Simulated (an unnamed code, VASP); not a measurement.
CsPbCl3 in VASP and in the unnamed code

INCAR

```
ALGO     = Normal         # electronic algorithm
EDIFF    = 1E-6           # SCF threshold, eV
ENCUT    = 520            # plane-wave cutoff, eV
GGA      = PE             # functional
ISIF     = 2              # what is computed and relaxed
ISMEAR   = 0              # smearing method
LASPH    = T              # aspherical terms in the spheres
LCHARG   = F              # write CHGCAR
LREAL    = F              # projectors in reciprocal space
LWAVE    = F              # write WAVECAR
NBANDS   = 30             # bands
NELM     = 60             # most SCF steps
PREC     = Accurate       # precision mode
SIGMA    = 0.01           # smearing width, eV
```

File KPOINTS:

```
k-points
0
Gamma
  4 4 4
```

The input POSCAR:

```
CsPbCl3
1.0
    4.0593838742      2.3436863725      3.3140719443
   -4.0593838742      2.3436863725      3.3140719443
    0.0000000000     -4.6873727450      3.3140719443
Cs Pb Cl
1 1 3
Direct
    0.5000000000      0.5000000000      0.5000000000
    0.0000000000      0.0000000000      0.0000000000
    0.5000000000      0.0000606403      0.9999393597
    0.0000606403      0.9999393597      0.5000000000
    0.9999393597      0.5000000000      0.0000606403
```

Input for the unnamed code:

```yaml
crystal:
  lattice:
    - [4.0593838742, 2.3436863725, 3.3140719443]
    - [-4.0593838742, 2.3436863725, 3.3140719443]
    - [0.0, -4.687372745, 3.3140719443]
  atoms:
    - { symbol: Cs, position: [0.5, 0.5, 0.5] }
    - { symbol: Pb, position: [0.0, 0.0, 0.0] }
    - { symbol: Cl, position: [0.5, 6.06403e-05, 0.9999393597] }
    - { symbol: Cl, position: [6.06403e-05, 0.9999393597, 0.5] }
    - { symbol: Cl, position: [0.9999393597, 0.5, 6.06403e-05] }
kpoints:
  mp_grid: { grid: [4, 4, 4] }
hamiltonian:
  xc: pbe
scf:
  occupations: { method: fixed }
  n_extra_bands: 5
output:
  forces: true
  stress: true
  eigenvalues: true
```

Alike in both runs: task single point; functional PBE; k mesh 4 × 4 × 4; no spin polarisation.

|  | VASP | unnamed code |
| --- | --- | --- |
| version | VASP 6.6.1 | unnamed code |
| potentials or method | VASP PAW PBE potentials, release 64 (Cs_sv, Pb_d, Cl) | plane waves, PAW |
| plane-wave cutoff (eV) | 520 | 420 |
| occupations | gaussian, width 0.01 eV | fixed |
| valence electrons in the cell | 44 | 44 |

```tsv
	VASP	unnamed code	unnamed code less VASP
gap on the k mesh at the Fermi level (eV)	2.22	2.21	-0.008
pressure (GPa)	0.0	0.0	+0.05
```

Neither program's run includes spin-orbit coupling.

Time and hardware:

|  | VASP | unnamed code |
| --- | --- | --- |
| wall time | not given | 3.4 s |
| run on | 1 core | 2 threads |
| processor | Intel Xeon 6975P-C (Granite Rapids) | Arm Neoverse V1 |
| launch command | `mpirun -np 1 vasp_std > vasp.out` | `dft run input.yaml --threads 2 --pin off --max-ram 3686MiB --backend cpu --events-out ev --progress --plain --runs-dir out` |

Each time is that of a single run on a shared host, so it is rough. A time includes anything else that the run computed. The unnamed code was a development build. These times show the scale of the cost.
